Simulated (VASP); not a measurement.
# ThBr3 (Pm-3m) in VASP: notebook, part 2 of 2

VASP 6.6.1. The steps go on from the part before.

### 4 Single point, PBEsol (51.80 Å³/atom)

This run uses another cell than the first one, of 51.80 Å³/atom.

INCAR reads:

```
  PREC = Accurate
  ENCUT = 520
  EDIFF = 1E-7
  ISMEAR = 0
  SIGMA = 0.05
  LREAL = False
  LASPH = True
  NELM = 100
  ALGO = Normal
  ISIF = 2
  LWAVE = False
  LCHARG = False
  GGA = PS
  NBANDS = 24
```

KPOINTS reads:

```
regular mesh
0
Gamma
  4 4 4
```

POSCAR reads:

```
ThBr3
1.0
    5.9174456390      0.0000000000      0.0000000000
    0.0000000000      5.9174456390      0.0000000000
    0.0000000000      0.0000000000      5.9174456390
Th Br
1 3
Direct
    0.0000000000      0.0000000000      0.0000000000
    0.5000000000      0.0000000000      0.0000000000
    0.0000000000      0.0000000000      0.5000000000
    0.0000000000      0.5000000000      0.0000000000
```

Potentials or basis: VASP PAW PBE potentials, release 64 (Th, Br).

The run is started by

```sh
$ cat potpaw_PBE.64/Th/POTCAR potpaw_PBE.64/Br/POTCAR > POTCAR
$ mpirun -np 1 vasp_std > vasp.out
```

OUTCAR:

```text
PREC = Accurate
   ENCUT = 520
   EDIFF = 1E-7
   ISMEAR = 0
   LREAL = False
   LASPH = True
   NELM = 100
   ISIF = 2
   GGA = PS

 ion  position               nearest neighbor table
   1  0.000  0.000  0.000-   2 2.96   3 2.96   4 2.96   3 2.96   4 2.96   2 2.96
   2  0.500  0.000  0.000-   1 2.96   1 2.96
   3  0.000  0.000  0.500-   1 2.96   1 2.96
   4  0.000  0.500  0.000-   1 2.96   1 2.96

  LATTYP: Found a simple cubic cell.
 ALAT       =     5.9174456390

  Lattice vectors:

 A1 = (   5.9174456390,   0.0000000000,   0.0000000000)
 A2 = (   0.0000000000,   5.9174456390,   0.0000000000)
 A3 = (   0.0000000000,   0.0000000000,   5.9174456390)

Analysis of symmetry for initial positions (statically):
=====================================================================
 Subroutine PRICEL returns:
 Original cell was already a primitive cell.

 Routine SETGRP: Setting up the symmetry group for a
 simple cubic supercell.

 Subroutine GETGRP returns: Found 48 space group operations
 (whereof 48 operations were pure point group operations)
 out of a pool of 48 trial point group operations.

The static configuration has the point symmetry O_h .

Analysis of symmetry for dynamics (positions and initial velocities):
=====================================================================
 Subroutine PRICEL returns:
 Original cell was already a primitive cell.

 Routine SETGRP: Setting up the symmetry group for a
 simple cubic supercell.

 Subroutine GETGRP returns: Found 48 space group operations
 (whereof 48 operations were pure point group operations)
 out of a pool of 48 trial point group operations.

The dynamic configuration has the point symmetry O_h .

 Subroutine INISYM returns: Found 48 space group operations
 (whereof 48 operations are pure point group operations),
 and found     1 'primitive' translations

----------------------------------------------------------------------------------------

                                     Primitive cell

  volume of cell :     207.2062

  direct lattice vectors                    reciprocal lattice vectors
     5.917445639  0.000000000  0.000000000     0.168991835  0.000000000  0.000000000
     0.000000000  5.917445639  0.000000000     0.000000000  0.168991835  0.000000000
     0.000000000  0.000000000  5.917445639     0.000000000  0.000000000  0.168991835

  length of vectors
     5.917445639  5.917445639  5.917445639     0.168991835  0.168991835  0.168991835

  position of ions in fractional coordinates (direct lattice)
     0.000000000  0.000000000  0.000000000
     0.500000000  0.000000000  0.000000000
     0.000000000  0.000000000  0.500000000
     0.000000000  0.500000000  0.000000000

  ion indices of the primitive-cell ions
   primitive index   ion index
                 1           1
                 2           2
                 3           3
                 4           4

----------------------------------------------------------------------------------------

 KPOINTS: regular mesh

Automatic generation of k-mesh.
 Grid dimensions read from file:
 generate k-points for:    4    4    4

 Generating k-lattice:

  Cartesian coordinates                     Fractional coordinates (reciprocal lattice)
     0.042247959  0.000000000  0.000000000     0.250000000  0.000000000  0.000000000
     0.000000000  0.042247959  0.000000000     0.000000000  0.250000000  0.000000000
     0.000000000  0.000000000  0.042247959     0.000000000  0.000000000  0.250000000

  Length of vectors
     0.042247959  0.042247959  0.042247959

  Shift w.r.t. Gamma in fractional coordinates (k-lattice)
     0.000000000  0.000000000  0.000000000

 Subroutine IBZKPT returns following result:
 ===========================================

 Found     10 irreducible k-points:

 Following reciprocal coordinates:
            Coordinates               Weight
  0.000000  0.000000  0.000000      1.000000
  0.250000  0.000000  0.000000      6.000000
  0.500000  0.000000  0.000000      3.000000
  0.250000  0.250000  0.000000     12.000000
  0.500000  0.250000  0.000000     12.000000
  0.500000  0.500000  0.000000      3.000000
  0.250000  0.250000  0.250000      8.000000
  0.500000  0.250000  0.250000     12.000000
  0.500000  0.500000  0.250000      6.000000
  0.500000  0.500000  0.500000      1.000000
   k-points           NKPTS =     10   k-points in BZ     NKDIM =     10   number of bands    NBANDS=     24
   number of dos      NEDOS =    301   number of ions     NIONS =      4
   total plane-waves  NPLWV = 110592
   dimension x,y,z NGX =    48 NGY =   48 NGZ =   48
   dimension x,y,z NGXF=    96 NGYF=   96 NGZF=   96
   ions per type =               1   3
   NGX,Y,Z   is equivalent  to a cutoff of  13.49, 13.49, 13.49 a.u.
   NGXF,Y,Z  is equivalent  to a cutoff of  26.97, 26.97, 26.97 a.u.
 SYSTEM =  unknown system
   PREC   = accura    normal or accurate (medium, high low for compatibility)
   ISTART =      0    job   : 0-new  1-cont  2-samecut
   ICHARG =      2    charge: 1-file 2-atom 10-const
   ISPIN  =      1    spin polarized calculation?
   LNONCOLLINEAR =      F non collinear calculations
   LSORBIT =      F    spin-orbit coupling
   LASPH  =      T    aspherical Exc in radial PAW
   ENCUT  =  520.0 eV  38.22 Ry    6.18 a.u.  11.00 11.00 11.00*2*pi/ulx,y,z
   NELM   =    100;   NELMIN=  2; NELMDL= -5     # of ELM steps
   EDIFF  = 0.1E-06   stopping-criterion for ELM
   LREAL  =      F    real-space projection
   EDIFFG = 0.1E-05   stopping-criterion for IOM
   NSW    =      0    number of steps for IOM
   IBRION =     -1    ionic relax: 0-MD 1-quasi-New 2-CG
   NFREE  =      0    steps in history (QN), initial steepest desc. (CG)
   ISIF   =      2    stress and relaxation
   ISYM   =      2    0-nonsym 1-usesym 2-fastsym
   POTIM  = 0.5000    time-step for ionic-motion
   TEBEG  =    0.0;   TEEND  =   0.0 temperature during run
   PSTRESS=    0.0 pullay stress
   NELECT =      33.0000    total number of electrons
   NUPDOWN=      -1.0000    fix difference up-down
   EMIN   =  10.00;   EMAX   =-10.00  energy-range for DOS
[... 5 lines left out ...]
     AMIX     =   0.40;   BMIX     =  1.00
     AMIX_MAG =   1.60;   BMIX_MAG =  1.00
  volume/ion in A,a.u.               =      51.80       349.57
  Fermi-wavevector in a.u.,A,eV,Ry     =   0.887385  1.676914 10.713926  0.787451
  Thomas-Fermi vector in A             =   2.008676
   LORBIT       =      0    0 simple, 1 ext, 2 COOP (PROOUT), +10 PAW based schemes
   GGA     = PS    functional components
   LHFCALC =     F    Hartree Fock is set to
   AEXX    =    0.0000 exact exchange contribution
   IVDW    =     0    specifies the selected vdW correction
   LEPSILON=     F    determine dielectric tensor
   LRPA    =     F    only Hartree local field effects (RPA)
 non-spin polarized calculation
 Gauss-broadening in eV      SIGMA  =   0.05
  energy-cutoff  :      520.00
  volume of cell :      207.21
 maximum number of plane-waves:      5616
 NGX is ok and might be reduce to    48
   NGX = 23   NGY = 23   NGZ = 23

 number of electron      32.9999998 magnetization

 Free energy of the ion-electron system (eV)
  ---------------------------------------------------
  ext. energy  EPLUGINS =         0.00000000
  ---------------------------------------------------
  free energy    TOTEN  =       -18.87769339 eV

  energy without entropy =      -18.85858497  energy(sigma->0) =      -18.86813918

 E-fermi :   1.5645     XC(G=0):  -6.4672

 val. band max:        1.5597883301   @ k =   0.2500   0.0000   0.0000
 cond. band min:       1.5835535174   @ k =   0.5000   0.2500   0.0000
 fundamental gap:      0.0237651874
 Fermi energy:         1.5645341150

 k-point     1 :       0.0000    0.0000    0.0000
  band No.  band energies     occupation
      1     -40.0921      2.00000
      2     -18.0704      2.00000
      3     -18.0704      2.00000
      4     -18.0704      2.00000
      5     -15.3371      2.00000
      6     -15.1870      2.00000
[... 16 lines left out ...]
     23       2.2232      0.00000
     24       2.3744      0.00000
[... 220 lines left out ...]
      2     -18.3221      2.00000
      3     -18.3221      2.00000
      4     -18.3221      2.00000
      5     -14.6432      2.00000
      6     -14.6432      2.00000
[... 16 lines left out ...]
     23       1.9141      0.00000
     24       3.5374      0.00000

------------------------ aborting loop because EDIFF is reached ----------------------------------------

  FORCE on cell =-STRESS in cart. coord.  units (eV):
  Direction    XX          YY          ZZ          XY          YZ          ZX
  --------------------------------------------------------------------------------------
  -------------------------------------------------------------------------------------
  Total       -3.8085982     -3.8085982     -3.8085982      0.0000000     -0.0000000      0.0000000
  in kB      -29.4491595    -29.4491595    -29.4491595      0.0000000     -0.0000000      0.0000000
  external PRESSURE =     -29.4491595 kB  Pullay stress =       0.0000000 kB

 VOLUME and BASIS-vectors are now :
 -----------------------------------------------------------------------------
  energy-cutoff  :      520.00
  volume of cell :      207.21
      direct lattice vectors                 reciprocal lattice vectors
     5.917445639  0.000000000  0.000000000     0.168991835  0.000000000  0.000000000
     0.000000000  5.917445639  0.000000000     0.000000000  0.168991835  0.000000000
     0.000000000  0.000000000  5.917445639     0.000000000  0.000000000  0.168991835

 POSITION                                       TOTAL-FORCE (eV/Angst)
 -----------------------------------------------------------------------------------
      0.00000      0.00000      0.00000         0.000000      0.000000      0.000000
      2.95872      0.00000      0.00000         0.000000      0.000000      0.000000
      0.00000      0.00000      2.95872         0.000000      0.000000      0.000000
      0.00000      2.95872      0.00000         0.000000      0.000000      0.000000
 -----------------------------------------------------------------------------------
    total drift:                               -0.000000     -0.000000      0.000000

  FREE ENERGIE OF THE ION-ELECTRON SYSTEM (eV)
  ---------------------------------------------------
  free  energy   TOTEN  =       -18.8776933889 eV

  energy  without entropy=      -18.8585849726  energy(sigma->0) =      -18.86813918
```

stdout:

```text
POSCAR found type information on POSCAR ThBr
 POSCAR found :  2 types and       4 ions
 scaLAPACK will be used
 -----------------------------------------------------------------------------
|                                                                             |
|                                                                             |
|     You enforced a specific xc type in the INCAR file but a different       |
|     I HOPE YOU KNOW WHAT YOU ARE DOING!                                     |
|                                                                             |
 -----------------------------------------------------------------------------

 LDA part: xc-table for (Slater+PW92), standard interpolation
 POSCAR, INCAR and KPOINTS ok, starting setup
 FFT: planning ... GRIDC
 FFT: planning ... GRID_SOFT
 FFT: planning ... GRID
 WAVECAR not read
 entering main loop
```

Wall time 88 s (1 thread of AMD EPYC 7R13 (Zen 3), shared host); peak memory 0.32 GiB.

Results:

```
Free energy            : -18.8777 eV
Pressure               : -2.9 GPa
Band gap on the k mesh : zero (an odd number of electrons rules out a gap without spin polarisation)
```

Caveat: the PAW data sets were made with another functional, which shifts forces and pressure a little; spin-orbit coupling is left out, which moves the levels of the heavy elements; an odd number of electrons without spin polarisation forces a metal; a magnetic or distorted state may lie lower.

### 5 Overview

```csv
cell,k mesh,gap on the mesh (eV),pressure (GPa)
"a = 6.297 Å, 4 atoms",4 × 4 × 4,none,-4.9
"a = 5.702 Å, 4 atoms",6 × 6 × 6,none,-0.2
"a = 5.917 Å, 4 atoms",4 × 4 × 4,none,-2.9
```

Alike in all rows: task single point; level PBEsol; potentials or basis VASP PAW PBE potentials, release 64 (Th, Br); no spin polarisation; cutoff (eV) 520; smearing gaussian 0.05 eV.

Caveats: the PAW data sets were made with another functional, which shifts forces and pressure a little; spin-orbit coupling is left out, which moves the levels of the heavy elements; an odd number of electrons without spin polarisation forces a metal; a magnetic or distorted state may lie lower; the cell stands under tension (at least some runs).

Total energies depend on the potentials used, so only differences within one code and one set of settings carry meaning.

The gap in the log of VASP goes by the Fermi energy; the results here count the filled bands.